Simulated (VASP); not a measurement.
# Ta2NbO4 (Amm2) in VASP: relaxation of cell and atoms with PBE

Aim: the relaxation of cell and atoms of Ta2NbO4 with PBE.

Program: VASP 6.6.1. These are calculated values, not measurements. Logs are shortened: lines on timing, memory, paths and dates and some standing lists are left out, and cuts for length are marked.

### Step 1. The cell of the first run

It takes space group Amm2 (No. 38, orthorhombic). Conventional cell: a = 5.133 Å, b = 7.436 Å, c = 5.881 Å, α = 90.00°, β = 90.00°, γ = 90.00°. Within 2.7 Å of Ta (site symmetry m) lie 4 O at 2.04 to 2.05 Å and 1 Ta at 2.68 Å. Nb (site symmetry mm2) has 4 O at 2.02 Å within 2.7 Å. Within 2.7 Å of O (site symmetry 1) lie 1 Nb at 2.02 Å and 2 Ta at 2.04 to 2.05 Å and 2 O at 2.54 to 2.60 Å.

### Step 2. Relaxation of cell and atoms, PBE

INCAR

```
SYSTEM = Ta2NbO4
ALGO = Normal
EDIFF = 1E-6
EDIFFG = -0.001
ENCUT = 600
GGA = PE
IBRION = 2
ISIF = 3
ISMEAR = 0
LASPH = .TRUE.
LCHARG = .FALSE.
LREAL = .FALSE.
LWAVE = .FALSE.
NELM = 60
NSW = 80
PREC = Accurate
SIGMA = 0.1
```

KPOINTS

```
k-points
0
G
  6 8 8
  0 0 0
```

POSCAR

```
Ta2NbO4
1.0
    5.1334811803      0.0000000000      0.0000000000
    0.0000000000      3.7181866672      2.9403606084
    0.0000000000     -3.7181866672      2.9403606084
Ta Nb O
2 1 4
Direct
    0.5000000000      0.4973478604      0.1364915258
    0.5000000000      0.1364915258      0.4973478604
    0.0000000000      0.5212577488      0.5212577488
    0.7469095768      0.3856875840      0.7876292085
    0.2530904232      0.7876292085      0.3856875840
    0.7469095768      0.7876292085      0.3856875840
    0.2530904232      0.3856875840      0.7876292085
```

Potentials or basis: VASP PAW PBE potentials, release 64 (Ta_pv, Nb_sv, O).

Command:

```console
cat potpaw_PBE.64/Ta_pv/POTCAR potpaw_PBE.64/Nb_sv/POTCAR potpaw_PBE.64/O/POTCAR > POTCAR
mpirun -np 1 vasp_std > vasp.out
```

OUTCAR:

```text
SYSTEM = Ta2NbO4
   EDIFF = 1E-6
   EDIFFG = -0.001
   ENCUT = 600
   GGA = PE
   IBRION = 2
   ISIF = 3
   ISMEAR = 0
   LASPH = .TRUE.
   LREAL = .FALSE.
   NELM = 60
   NSW = 80
   PREC = Accurate

 ion  position               nearest neighbor table
   1  0.500  0.497  0.136-   5 2.04   6 2.04   4 2.05   7 2.05   2 2.68   2 3.12   2 3.12   3 3.14
                             3 3.14
   2  0.500  0.136  0.497-   4 2.04   7 2.04   6 2.05   5 2.05   1 2.68   1 3.12   1 3.12   3 3.14
                             3 3.14
   3  0.000  0.521  0.521-   4 2.02   5 2.02   6 2.02   7 2.02   1 3.14   2 3.14   1 3.14   2 3.14

   4  0.747  0.386  0.788-   3 2.02   2 2.04   1 2.05
   5  0.253  0.788  0.386-   3 2.02   1 2.04   2 2.05
   6  0.747  0.788  0.386-   3 2.02   1 2.04   2 2.05
   7  0.253  0.386  0.788-   3 2.02   2 2.04   1 2.05

  LATTYP: Found a base centered orthorhombic cell.
 ALAT       =     5.8807212168
 B/A-ratio  =     1.2645342400
 C/A-ratio  =     0.8729339465

  Lattice vectors:

 A1 = (   0.0000000000,   3.7181866672,   2.9403606084)
 A2 = (   0.0000000000,  -3.7181866672,   2.9403606084)
 A3 = (   5.1334811803,   0.0000000000,   0.0000000000)

Analysis of symmetry for initial positions (statically):
=====================================================================
 Subroutine PRICEL returns:
 Original cell was already a primitive cell.

 Routine SETGRP: Setting up the symmetry group for a
 base centered orthorhombic supercell.

 Subroutine GETGRP returns: Found  4 space group operations
 (whereof  4 operations were pure point group operations)
 out of a pool of  8 trial point group operations.

The static configuration has the point symmetry C_2v.

Analysis of symmetry for dynamics (positions and initial velocities):
=====================================================================
 Subroutine PRICEL returns:
 Original cell was already a primitive cell.

 Routine SETGRP: Setting up the symmetry group for a
 base centered orthorhombic supercell.

 Subroutine GETGRP returns: Found  4 space group operations
 (whereof  4 operations were pure point group operations)
 out of a pool of  8 trial point group operations.

The dynamic configuration has the point symmetry C_2v.

 Subroutine INISYM returns: Found  4 space group operations
 (whereof  4 operations are pure point group operations),
 and found     1 'primitive' translations

----------------------------------------------------------------------------------------

                                     Primitive cell

  volume of cell :     112.2467

  direct lattice vectors                    reciprocal lattice vectors
     5.133481180  0.000000000  0.000000000     0.194799584  0.000000000  0.000000000
     0.000000000  3.718186667  2.940360608     0.000000000  0.134474152  0.170047170
     0.000000000 -3.718186667  2.940360608     0.000000000 -0.134474152  0.170047170

  length of vectors
     5.133481180  4.740319884  4.740319884     0.194799584  0.216793306  0.216793306

  position of ions in fractional coordinates (direct lattice)
     0.500000000  0.497347860  0.136491526
     0.500000000  0.136491526  0.497347860
     0.000000000  0.521257749  0.521257749
     0.746909577  0.385687584  0.787629209
     0.253090423  0.787629209  0.385687584
     0.746909577  0.787629209  0.385687584
     0.253090423  0.385687584  0.787629209

  ion indices of the primitive-cell ions
   primitive index   ion index
                 1           1
                 2           2
                 3           3
                 4           4
                 5           5
                 6           6
                 7           7

----------------------------------------------------------------------------------------

 KPOINTS: k-points

Automatic generation of k-mesh.
 Grid dimensions read from file:
 generate k-points for:    6    8    8

 Generating k-lattice:

  Cartesian coordinates                     Fractional coordinates (reciprocal lattice)
     0.032466597  0.000000000  0.000000000     0.166666667  0.000000000  0.000000000
     0.000000000  0.016809269  0.021255896     0.000000000  0.125000000  0.000000000
     0.000000000 -0.016809269  0.021255896     0.000000000  0.000000000  0.125000000

  Length of vectors
     0.032466597  0.027099163  0.027099163

  Shift w.r.t. Gamma in fractional coordinates (k-lattice)
     0.000000000  0.000000000  0.000000000

 Subroutine IBZKPT returns following result:
 ===========================================

 Found     84 irreducible k-points:

 Following reciprocal coordinates:
            Coordinates               Weight
  0.000000  0.000000  0.000000      1.000000
  0.166667  0.000000  0.000000      2.000000
  0.333333  0.000000  0.000000      2.000000
  0.500000  0.000000  0.000000      1.000000
  0.000000  0.125000  0.000000      4.000000
  0.166667  0.125000  0.000000      8.000000
[... 16 lines left out ...]
  0.333333  0.125000  0.125000      4.000000
  0.500000  0.125000  0.125000      2.000000
 [... further k-points ...]
   k-points           NKPTS =     84   k-points in BZ     NKDIM =     84   number of bands    NBANDS=     35
   number of dos      NEDOS =    301   number of ions     NIONS =      7
   total plane-waves  NPLWV =  67200
   dimension x,y,z NGX =    42 NGY =   40 NGZ =   40
   dimension x,y,z NGXF=    84 NGYF=   80 NGZF=   80
   ions per type =               2   1   4
   NGX,Y,Z   is equivalent  to a cutoff of  13.60, 14.03, 14.03 a.u.
   NGXF,Y,Z  is equivalent  to a cutoff of  27.20, 28.06, 28.06 a.u.
 SYSTEM =  Ta2NbO4
   PREC   = accura    normal or accurate (medium, high low for compatibility)
   ISTART =      0    job   : 0-new  1-cont  2-samecut
   ICHARG =      2    charge: 1-file 2-atom 10-const
   ISPIN  =      1    spin polarized calculation?
   LNONCOLLINEAR =      F non collinear calculations
   LSORBIT =      F    spin-orbit coupling
   LASPH  =      T    aspherical Exc in radial PAW
   ENCUT  =  600.0 eV  44.10 Ry    6.64 a.u.  10.25  9.47  9.47*2*pi/ulx,y,z
   NELM   =     60;   NELMIN=  2; NELMDL= -5     # of ELM steps
   EDIFF  = 0.1E-05   stopping-criterion for ELM
   LREAL  =      F    real-space projection
   EDIFFG = -.1E-02   stopping-criterion for IOM
   NSW    =     80    number of steps for IOM
   IBRION =      2    ionic relax: 0-MD 1-quasi-New 2-CG
   NFREE  =      1    steps in history (QN), initial steepest desc. (CG)
   ISIF   =      3    stress and relaxation
   ISYM   =      2    0-nonsym 1-usesym 2-fastsym
   POTIM  = 0.5000    time-step for ionic-motion
   TEBEG  =    0.0;   TEEND  =   0.0 temperature during run
   PSTRESS=    0.0 pullay stress
   NELECT =      59.0000    total number of electrons
   NUPDOWN=      -1.0000    fix difference up-down
   EMIN   =  10.00;   EMAX   =-10.00  energy-range for DOS
   EFERMI =   0.00;   METHOD = LEGACY
   ISMEAR =     0;   SIGMA  =   0.10  broadening in eV -4-tet -1-fermi 0-gaus
   EFERMI_NEDOS =   21; number of points for ismear=-14 and -15
   IALGO  =     38    algorithm
   IMIX   =      4    mixing-type and parameters
     AMIX     =   0.40;   BMIX     =  1.00
     AMIX_MAG =   1.60;   BMIX_MAG =  1.00
  volume/ion in A,a.u.               =      16.04       108.21
  Fermi-wavevector in a.u.,A,eV,Ry     =   1.321197  2.496700 23.749807  1.745562
  Thomas-Fermi vector in A             =   2.450968
   LORBIT       =      0    0 simple, 1 ext, 2 COOP (PROOUT), +10 PAW based schemes
   GGA     = PE    functional components
   LHFCALC =     F    Hartree Fock is set to
   AEXX    =    0.0000 exact exchange contribution
   IVDW    =     0    specifies the selected vdW correction
   LEPSILON=     F    determine dielectric tensor
   LRPA    =     F    only Hartree local field effects (RPA)
 conjugate gradient relaxation of ions
 non-spin polarized calculation
 Gauss-broadening in eV      SIGMA  =   0.10
  energy-cutoff  :      600.00
  volume of cell :      112.25
 maximum number of plane-waves:      3796
 NGX is ok and might be reduce to    42

--------------------------------------- Ionic step        1  -------------------------------------------

 number of electron      59.0000004 magnetization

 Free energy of the ion-electron system (eV)
  ---------------------------------------------------
  ext. energy  EPLUGINS =         0.00000000
  ---------------------------------------------------
  free energy    TOTEN  =       -67.31407677 eV

  energy without entropy =      -67.30140539  energy(sigma->0) =      -67.30774108

------------------------ aborting loop because EDIFF is reached ----------------------------------------

  FORCE on cell =-STRESS in cart. coord.  units (eV):
  Direction    XX          YY          ZZ          XY          YZ          ZX
  --------------------------------------------------------------------------------------
  -------------------------------------------------------------------------------------
  Total        0.0879994     -0.2216568      0.3041096      0.0000000      0.0000000      0.0000000
  in kB        1.2560774     -3.1638651      4.3407723      0.0000000      0.0000000      0.0000000
  external PRESSURE =       0.8109948 kB  Pullay stress =       0.0000000 kB
[... 104 lines left out ...]
  FREE ENERGIE OF THE ION-ELECTRON SYSTEM (eV)
  ---------------------------------------------------
  free  energy   TOTEN  =       -67.3147711276 eV

  energy  without entropy=      -67.3021633711  energy(sigma->0) =      -67.30846725

[... ionic steps 4 to 43 ...]

--------------------------------------- Ionic step       44  -------------------------------------------

 number of electron      59.0000003 magnetization

------------------------ aborting loop because EDIFF is reached ----------------------------------------
[... 77 lines left out ...]
--------------------------------------- Ionic step       46  -------------------------------------------

 number of electron      59.0000003 magnetization

 Free energy of the ion-electron system (eV)
  ---------------------------------------------------
  ext. energy  EPLUGINS =         0.00000000
  ---------------------------------------------------
  free energy    TOTEN  =       -67.31488732 eV

  energy without entropy =      -67.30227414  energy(sigma->0) =      -67.30858073

 E-fermi :   4.6715     XC(G=0): -10.1363

 val. band max:        4.6690624789   @ k =   0.3333   0.5000   0.1250
 cond. band min:       4.6736961524   @ k =   0.1667   0.2500   0.1250
 fundamental gap:      0.0046336735
 Fermi energy:         4.6714844988

 k-point     1 :       0.0000    0.0000    0.0000
  band No.  band energies     occupation
      1     -51.5803      2.00000
      2     -31.3080      2.00000
      3     -31.0434      2.00000
      4     -30.9902      2.00000
      5     -30.7873      2.00000
      6     -30.7787      2.00000
[... 901 lines left out ...]
     34       6.8800      0.00000
     35       7.4230      0.00000

 [... further k-points ...]

------------------------ aborting loop because EDIFF is reached ----------------------------------------

  FORCE on cell =-STRESS in cart. coord.  units (eV):
  Direction    XX          YY          ZZ          XY          YZ          ZX
  --------------------------------------------------------------------------------------
  -------------------------------------------------------------------------------------
  Total        0.0056151      0.0016865      0.0037906      0.0000000      0.0000000      0.0000000
  in kB        0.0801529      0.0240740      0.0541095      0.0000000      0.0000000      0.0000000
  external PRESSURE =       0.0527788 kB  Pullay stress =       0.0000000 kB
[... 22 lines left out ...]
  FREE ENERGIE OF THE ION-ELECTRON SYSTEM (eV)
  ---------------------------------------------------
  free  energy   TOTEN  =       -67.3148873213 eV

  energy  without entropy=      -67.3022741434  energy(sigma->0) =      -67.30858073

 reached required accuracy - stopping structural energy minimisation
```

It took 48 min on 1 thread of Intel Xeon Platinum 8488C (Sapphire Rapids), shared host; peak memory 0.53 GiB.

What came out:

```
Free energy               : -67.3149 eV
Energy gained by relaxing : 0.1 meV/atom
Ionic steps               : 46
Pressure after relaxing   : 0.0 GPa
Band gap on the k mesh    : zero (an odd number of electrons rules out a gap without spin polarisation)
```

Step by step:
| step | energy change (eV) | largest force (eV/Å) | pressure (GPa) | volume (Å³) |
| --- | --- | --- | --- | --- |
| 1 | 0.0000 | 0.0814 | 0.08 | 112.25 |
| 3 | -0.0007 | 0.0182 | -0.11 | 112.32 |
| 5 | -0.0008 | 0.0142 | 0.06 | 112.22 |
| 7 | -0.0008 | 0.0142 | 0.01 | 112.23 |
| 9 | -0.0008 | 0.0141 | 0.03 | 112.22 |
| 11 | -0.0008 | 0.0127 | 0.00 | 112.25 |
| 13 | -0.0008 | 0.0029 | -0.02 | 112.26 |
| 15 | -0.0008 | 0.0025 | -0.02 | 112.26 |
| 17 | -0.0008 | 0.0037 | -0.02 | 112.26 |
| 19 | -0.0008 | 0.0023 | 0.01 | 112.24 |
| 21 | -0.0008 | 0.0027 | 0.01 | 112.25 |
| 23 | -0.0008 | 0.0019 | -0.02 | 112.25 |
| 25 | -0.0008 | 0.0026 | 0.00 | 112.24 |
| 27 | -0.0008 | 0.0022 | 0.02 | 112.24 |
| 29 | -0.0008 | 0.0019 | 0.01 | 112.24 |
| 31 | -0.0008 | 0.0014 | 0.00 | 112.25 |
| 33 | -0.0008 | 0.0006 | -0.01 | 112.25 |
| 35 | -0.0008 | 0.0013 | -0.01 | 112.25 |
| 37 | -0.0008 | 0.0009 | -0.01 | 112.25 |
| 39 | -0.0008 | 0.0009 | -0.02 | 112.24 |
| 41 | -0.0008 | 0.0017 | 0.02 | 112.23 |
| 43 | -0.0008 | 0.0014 | 0.02 | 112.24 |
| 45 | -0.0008 | 0.0012 | 0.01 | 112.24 |
| 46 | -0.0008 | 0.0010 | 0.01 | 112.24 |

Final structure:
```
CELL_PARAMETERS angstrom
5.13535 0.00000 0.00000
0.00000 3.71064 2.94508
0.00000 -3.71064 2.94508
ATOMIC_POSITIONS crystal
Ta 0.50000 0.49736 0.13639
Ta 0.50000 0.13639 0.49736
Nb 0.00000 0.52104 0.52104
O 0.74717 0.38601 0.78746
O 0.25283 0.78746 0.38601
O 0.74717 0.78746 0.38601
O 0.25283 0.38601 0.78746
```

Levels at points of the mesh, in eV from the Fermi level:
| k point | band 27 | band 28 | band 29 | band 30 | band 31 | band 32 |
| --- | --- | --- | --- | --- | --- | --- |
| (0.00, 0.00, 0.00) | -3.06 | -1.27 | -1.16 | 0.15 | 0.90 | 0.98 |
| (0.50, 0.00, 0.00) | -2.76 | -1.74 | -1.66 | 0.16 | 0.54 | 1.32 |
| (0.00, 0.50, 0.00) | -2.20 | -1.35 | -0.69 | -0.33 | 0.29 | 1.19 |
| (0.50, 0.50, 0.00) | -1.99 | -1.02 | -0.59 | 0.29 | 0.46 | 0.98 |
| (0.00, 0.50, 0.50) | -2.19 | -1.40 | -1.13 | -0.65 | 0.39 | 1.56 |
| (0.50, 0.50, 0.50) | -1.80 | -0.58 | -0.07 | 0.50 | 0.55 | 0.83 |

Caveat: spin-orbit coupling is left out, which moves the levels of the heavy elements; an odd number of electrons without spin polarisation forces a metal; a magnetic or distorted state may lie lower.
